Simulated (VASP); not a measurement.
Set up this calculation in VASP 6.6.1, as the native input.

* Task: single point
* Functional: PBEsol
* Potentials or basis: VASP PAW PBE potentials, release 64 (Mo_sv, S)
* Cutoff: 500 eV
* k mesh: 8 × 8 × 1
* Occupations: fermi-dirac, width 0.15 eV
* Spin: no spin polarisation
* Dipole correction: no
* Further INCAR settings: ALGO = Normal; EDIFF = 1e-06; NBANDS = 35

The structure of MoS2 lies in POSCAR:

```
MoS2
1.0
    3.2622431866      0.0000000000      0.0000000000
   -1.6311221055      2.8251860820      0.0000000000
    0.0000000000      0.0000000000     22.1992918772
Mo S
2 4
Direct
    0.6666666667      0.3333333333      0.1488400000
    0.3333333333      0.6666666667      0.8511600000
    0.3333333333      0.6666666667      0.2203750000
    0.6666666667      0.3333333333      0.9227490000
    0.3333333333      0.6666666667      0.0772510000
    0.6666666667      0.3333333333      0.7796250000
```

These files were run (other wordings do the same):

INCAR

```
SYSTEM = MoS2
PREC = Accurate
ENCUT = 500
EDIFF = 1E-6
ISMEAR = -1
SIGMA = 0.15
LREAL = .False.
LASPH = .True.
NELM = 120
ALGO = Normal
ISIF = 2
LWAVE = .False.
LCHARG = .False.
GGA = PS
NBANDS = 35
GGA_COMPAT = .False.
```

KPOINTS

```
Automatic mesh
0
Gamma
  8 8 1
  0 0 0
```

Potentials or basis: VASP PAW PBE potentials, release 64 (Mo_sv, S).

Run with:

```sh
$ cat potpaw_PBE.64/Mo_sv/POTCAR potpaw_PBE.64/S/POTCAR > POTCAR
$ mpirun -np 1 vasp_std > vasp.out
```

Results of the run:

| Property | Result |
| --- | --- |
| Largest force | 1.196 eV/Å |
| Band gap on the k mesh | 1.32 eV (least direct gap 1.76 eV) |

Caveat: there is no dipole correction, which matters where the two faces differ; the PAW data sets were made with another functional, which shifts forces and pressure a little.

Wall time 110 s on 1 thread of Intel Xeon 8481C, with other jobs on the host, peak memory 0.3 GiB.
